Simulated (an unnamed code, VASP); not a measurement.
# Ca2Si3N3 in VASP and in the unnamed code

```xyz
8
Lattice="3.5096 2.0263 2.8149 -3.5096 2.0263 2.8149 0.0000 -4.0526 2.8149" Properties=species:S:1:pos:R:3 pbc="T T T"
Ca    0.0000    0.0000    6.9235
Ca    0.0000    0.0000    1.5213
Si   -0.6783   -1.1748    4.2224
Si    1.3565    0.0000    4.2224
Si   -0.6783    1.1748    4.2224
N     2.4308    0.1576    2.8149
N    -1.3519    2.0263    2.8149
N    -1.0789   -2.1839    2.8149
```

Change from the starting cell: species swapped into the Nb3V3Ir2 type (R32, No. 155).

Alike in both runs: functional PBE; k mesh 6 × 6 × 6; occupations gaussian, width 0.1 eV; no spin polarisation.

The unnamed code relaxed the structure, and its values are those at the end. VASP's run is a single point on that final structure, the one shown.

|  | VASP | unnamed code |
| --- | --- | --- |
| version | VASP 6.6.1 | unnamed code |
| potentials or method | VASP PAW PBE potentials, release 64 (Ca_sv, Si, N) | scalar-relativistic, plane waves, PAW |
| plane-wave cutoff (eV) | 520 | 420 |
| valence electrons in the cell | 47 | 47 |

VASP gave:

```
gap on the k mesh at the Fermi level (eV) : none
pressure (GPa)                            : 0.0
rms of the force components (eV/Å)        : 0.007
```

Q: What did the unnamed code give for the same quantities?

A: gap on the k mesh at the Fermi level (eV): none; pressure (GPa): 0.0; rms of the force components (eV/Å): 0.000.

A gap of «none» marks a metal or a gap that the smearing closes.

Run times:

|  | VASP | unnamed code |
| --- | --- | --- |
| wall time | not given | 62 s |
| run on | 1 core | 1 thread |
| processor | virtual AMD Turin | Intel Xeon Platinum 8488C (Sapphire Rapids) |
| launch command | `mpirun -np 1 vasp_std > vasp.out` | `dft run input.yaml --threads 1 --pin off --max-ram 2560MiB --backend cpu --events-out ev --progress --plain --runs-dir out` |

Each run was timed once on a host shared with other jobs, which can slow it. The unnamed code's time covers its whole relaxation, of 6 steps. The unnamed code was a development build.
